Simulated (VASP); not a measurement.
# ZnSnN2 in VASP: notebook, part 3 of 3

VASP 6.6.1. The steps go on from the part before.

## 4. Single point, r2SCAN (strain +0.5%)

POSCAR

```
ZnSnN2
1.0
    1.5916056081      0.9189139263      5.1755665603
   -1.5916056081      0.9189139263      5.1755665603
    0.0000000000     -1.8378278526      5.1755665603
Zn Sn N
1 1 2
Direct
    1.0000000000      0.0000000000      0.0000000000
    0.5000000000      0.5000000000      0.5000000000
    0.2461789633      0.2461789633      0.2461789633
    0.7538210367      0.7538210367      0.7538210367
```

INCAR.step1

```
SYSTEM = ZnSnN2
  PREC = Accurate
  ENCUT = 520
  ISMEAR = 0
  SIGMA = 0.01
  LREAL = .FALSE.
  LASPH = .TRUE.
  NELM = 60
  NBANDS = 26
  GGA = PE
  ALGO = Normal
  EDIFF = 1E-4
  LWAVE = .TRUE.
  LCHARG = .FALSE.
```

INCAR.step2

```
SYSTEM = ZnSnN2
  PREC = Accurate
  ENCUT = 520
  EDIFF = 1E-7
  ISMEAR = 0
  SIGMA = 0.01
  LREAL = .FALSE.
  LASPH = .TRUE.
  NELM = 60
  ALGO = Normal
  ISIF = 2
  LWAVE = .FALSE.
  LCHARG = .FALSE.
  METAGGA = R2SCAN
  LMIXTAU = .TRUE.
  NBANDS = 26
  ISTART = 1
```

KPOINTS

```
Automatic mesh
0
G
  10 10 10
  0 0 0
```

Potentials or basis: VASP PAW PBE potentials, release 64 (Zn, Sn_d, N).

Command:

```console
$ cat potpaw_PBE.64/Zn/POTCAR potpaw_PBE.64/Sn_d/POTCAR potpaw_PBE.64/N/POTCAR > POTCAR
$ cp INCAR.step1 INCAR
$ mpirun -np 1 vasp_std > vasp.out
$ cp INCAR.step2 INCAR
$ mpirun -np 1 vasp_std > vasp.out
```

OUTCAR:

```text
SYSTEM = ZnSnN2
   PREC = Accurate
   ENCUT = 520
   EDIFF = 1E-7
   ISMEAR = 0
   LREAL = .FALSE.
   LASPH = .TRUE.
   NELM = 60
   ISIF = 2
   METAGGA = R2SCAN
   ISTART = 1

 ion  position               nearest neighbor table
   1  0.000  0.000  0.000-   4 2.28   4 2.28   3 2.28   3 2.28   4 2.28   3 2.28   2 3.17   2 3.17
                             2 3.17   2 3.17   2 3.17   2 3.17
   2  0.500  0.500  0.500-   3 2.21   3 2.21   4 2.21   4 2.21   3 2.21   4 2.21   1 3.17   1 3.17
                             1 3.17   1 3.17   1 3.17   1 3.17
   3  0.246  0.246  0.246-   2 2.21   2 2.21   2 2.21   1 2.28   1 2.28   1 2.28
   4  0.754  0.754  0.754-   2 2.21   2 2.21   2 2.21   1 2.28   1 2.28   1 2.28

  LATTYP: Found a trigonal (rhomboedric) cell.
 ALAT       =     5.4921853971
 COS(alpha) =     0.8320381927

  Lattice vectors:

 A1 = (   1.5916056081,   0.9189139263,   5.1755665603)
 A2 = (  -1.5916056081,   0.9189139263,   5.1755665603)
 A3 = (   0.0000000000,  -1.8378278526,   5.1755665603)

Analysis of symmetry for initial positions (statically):
[... 177 lines left out ...]

 E-fermi :   7.3500     XC(G=0): -13.1104

 val. band max:        7.2155655636   @ k =  -0.2000   0.2000   0.0000
 cond. band min:       8.3109979498   @ k =   0.0000   0.0000   0.0000
 fundamental gap:      1.0954323862
 Fermi energy:         7.3500056593

 k-point     1 :       0.0000    0.0000    0.0000
  band No.  band energies     occupation
      1     -14.4360      2.00000
      2     -14.4360      2.00000
      3     -14.4133      2.00000
      4     -14.2417      2.00000
      5     -14.2417      2.00000
      6     -10.0607      2.00000
[... 685 lines left out ...]
     25      17.8254      0.00000
     26      19.6500      0.00000

 [... further k-points ...]

------------------------ aborting loop because EDIFF is reached ----------------------------------------

  FORCE on cell =-STRESS in cart. coord.  units (eV):
  Direction    XX          YY          ZZ          XY          YZ          ZX
  --------------------------------------------------------------------------------------
  -------------------------------------------------------------------------------------
  Total       -0.5822326     -0.5822326     -0.4921598      0.0000000      0.0000000      0.0000000
  in kB      -20.5393944    -20.5393944    -17.3619006      0.0000000      0.0000000      0.0000000
  external PRESSURE =     -19.4802298 kB  Pullay stress =       0.0000000 kB

 VOLUME and BASIS-vectors are now :
 -----------------------------------------------------------------------------
  energy-cutoff  :      520.00
  volume of cell :       45.42
      direct lattice vectors                 reciprocal lattice vectors
     1.591605608  0.918913926  5.175566560     0.314148177  0.181373534  0.064405187
    -1.591605608  0.918913926  5.175566560    -0.314148177  0.181373534  0.064405187
     0.000000000 -1.837827853  5.175566560     0.000000000 -0.362747069  0.064405187

 POSITION                                       TOTAL-FORCE (eV/Angst)
 -----------------------------------------------------------------------------------
      0.00000      0.00000      0.00000        -0.000000     -0.000000     -0.000000
      0.00000      0.00000      7.76335         0.000000     -0.000000     -0.000000
      0.00000      0.00000      3.82235        -0.000000      0.000000      0.013548
      0.00000      0.00000     11.70435        -0.000000     -0.000000     -0.013548
 -----------------------------------------------------------------------------------
    total drift:                                0.000000      0.000000     -0.000000

  FREE ENERGIE OF THE ION-ELECTRON SYSTEM (eV)
  ---------------------------------------------------
  free  energy   TOTEN  =       -51.3532074277 eV

  energy  without entropy=      -51.3532074277  energy(sigma->0) =      -51.35320743
```

Run time: 9.1 min. Hardware: 1 thread of Intel Xeon 6975P-C (Granite Rapids), shared host; peak memory 0.37 GiB.

Results:

- Free energy: -51.3532 eV
- Pressure: -1.9 GPa
- Largest force: 0.014 eV/Å
- Band gap on the k mesh: 1.10 eV (least direct gap 1.27 eV)

Forces on the atoms (eV/Å):
```
Zn   0.000  0.000  0.000
Sn   0.000  0.000  0.000
N    0.000  0.000  0.014
N    0.000  0.000 -0.014
```

Stress tensor (GPa, compression positive):
```
-2.05  0.00  0.00
 0.00 -2.05  0.00
 0.00  0.00 -1.74
```

Caveat: the cell differs from its parent crystal (strain +0.5%); the PAW data sets were made with another functional, which shifts forces and pressure a little; spin-orbit coupling is left out, which moves the levels of the heavy elements. A k mesh can miss the band edges.

## 5. Single point, r2SCAN (uniaxial x strain -5.0%)

POSCAR

```
ZnSnN2
1.0
    1.5045028136      0.9143422152      5.1498174729
   -1.5045028136      0.9143422152      5.1498174729
    0.0000000000     -1.8286844304      5.1498174729
Zn Sn N
1 1 2
Direct
    1.0000000000      0.0000000000      0.0000000000
    0.5000000000      0.5000000000      0.5000000000
    0.2516767161      0.2516767161      0.2380456260
    0.7483232839      0.7483232839      0.7619543740
```

INCAR.step1

```
SYSTEM = ZnSnN2
PREC     = Accurate       ! precision mode
ENCUT    = 520            ! plane-wave cutoff, eV
ISMEAR   = 0              ! smearing method
SIGMA    = 0.01           ! smearing width, eV
LREAL    = .FALSE.        ! projectors in reciprocal space
LASPH    = .TRUE.         ! aspherical terms in the spheres
NELM     = 60             ! most SCF steps
NBANDS   = 26             ! bands
GGA      = PE             ! functional
ALGO     = Normal         ! electronic algorithm
EDIFF    = 1E-4           ! SCF threshold, eV
LWAVE    = .TRUE.         ! write WAVECAR
LCHARG   = .FALSE.        ! write CHGCAR
```

INCAR.step2

```
SYSTEM = ZnSnN2
PREC     = Accurate       ! precision mode
ENCUT    = 520            ! plane-wave cutoff, eV
EDIFF    = 1E-6           ! SCF threshold, eV
ISMEAR   = 0              ! smearing method
SIGMA    = 0.01           ! smearing width, eV
LREAL    = .FALSE.        ! projectors in reciprocal space
LASPH    = .TRUE.         ! aspherical terms in the spheres
NELM     = 60             ! most SCF steps
ALGO     = Normal         ! electronic algorithm
ISIF     = 2              ! what is computed and relaxed
LWAVE    = .FALSE.        ! write WAVECAR
LCHARG   = .TRUE.         ! write CHGCAR
METAGGA  = R2SCAN         ! meta-GGA
LMIXTAU  = .TRUE.       
LELF     = .TRUE.         ! ELF
LVHAR    = .TRUE.       
NBANDS   = 26             ! bands
ISTART   = 1
```

KPOINTS is that of step 4.

Command:

```console
$ cat potpaw_PBE.64/Zn/POTCAR potpaw_PBE.64/Sn_d/POTCAR potpaw_PBE.64/N/POTCAR > POTCAR
$ cp INCAR.step1 INCAR
$ mpirun -np 1 vasp_std > vasp.out
$ cp INCAR.step2 INCAR
$ mpirun -np 1 vasp_std > vasp.out
```

It took 17 min on 1 thread of Intel Xeon 6975P-C (Granite Rapids), shared host; peak memory 0.5 GiB.

It converged, with:

```
Free energy            : -51.1873 eV
Pressure               : 12.9 GPa
Largest force          : 0.017 eV/Å
Band gap on the k mesh : 1.33 eV (least direct gap 1.52 eV)
```

Forces on the atoms (eV/Å):
```
Zn   0.000  0.000  0.000
Sn   0.000  0.000  0.000
N    0.000 -0.001  0.017
N    0.000  0.001 -0.017
```

Stress tensor (GPa, compression positive):
```
24.36  0.00  0.00
 0.00  8.02 -2.47
 0.00 -2.47  6.28
```

Levels at points of the mesh, in eV from the valence-band top:
| k point | band 14 | band 15 | band 16 | band 17 | band 18 | band 19 | band 20 | band 21 | band 22 | band 23 |
| --- | --- | --- | --- | --- | --- | --- | --- | --- | --- | --- |
| (0.00, 0.00, 0.00) | -1.56 | -1.10 | -0.99 | -0.39 | -0.07 | 1.51 | 4.22 | 9.25 | 9.36 | 9.94 |
| (0.50, 0.00, 0.00) | -4.78 | -3.10 | -2.78 | -2.47 | -1.69 | 3.62 | 4.88 | 7.30 | 8.51 | 10.25 |
| (0.50, 0.50, 0.00) | -5.45 | -3.65 | -3.02 | -0.25 | 0.00 | 1.52 | 4.51 | 8.50 | 9.44 | 9.59 |
| (0.00, 0.00, 0.50) | -4.91 | -3.11 | -3.09 | -1.93 | -1.25 | 4.18 | 5.44 | 7.81 | 8.51 | 10.10 |
| (0.50, 0.00, 0.50) | -5.40 | -3.69 | -3.26 | -0.35 | -0.19 | 1.33 | 3.94 | 8.12 | 9.04 | 9.25 |
| (0.50, 0.50, 0.50) | -4.29 | -0.96 | -0.82 | -0.57 | -0.53 | 3.95 | 4.63 | 8.44 | 10.35 | 10.47 |

Caveat: the cell differs from its parent crystal (uniaxial x strain -5.0%); the stress differs along the axes, from 6 to 24 GPa; the PAW data sets were made with another functional, which shifts forces and pressure a little; spin-orbit coupling is left out, which moves the levels of the heavy elements. A k mesh can miss the band edges.

## 6. Summary

| cell | gap on the mesh (eV) | pressure (GPa) | largest force (eV/Å) |
| --- | --- | --- | --- |
| a = 5.499 Å, angles 32.8°, 4 atoms, atomic positions A | 1.50 | 7.9 | 0.02 |
| a = 5.465 Å, angles 33.7°, 4 atoms, atomic positions B | 1.22 | 0.9 | 0.01 |
| a = 5.492 Å, angles 33.7°, 4 atoms, atomic positions C | 1.10 | -1.9 | 0.01 |
| a = 5.442, b = 5.442, c = 5.465 Å, angles 33.3, 33.3, 32.1°, 4 atoms, atomic positions D | 1.33 | 12.9 | 0.02 |

Alike in all rows: task single point; level r2SCAN; potentials or basis VASP PAW PBE potentials, release 64 (Zn, Sn_d, N); no spin polarisation; k mesh 10 × 10 × 10; cutoff (eV) 520; smearing gaussian 0.01 eV.

Caveats: the PAW data sets were made with another functional, which shifts forces and pressure a little; spin-orbit coupling is left out, which moves the levels of the heavy elements; the stress differs along the axes, from 1 to 11 GPa (at least some runs); the stress differs along the axes, from 6 to 24 GPa (at least some runs).

Absolute energies hang on the potentials; compare differences alone.
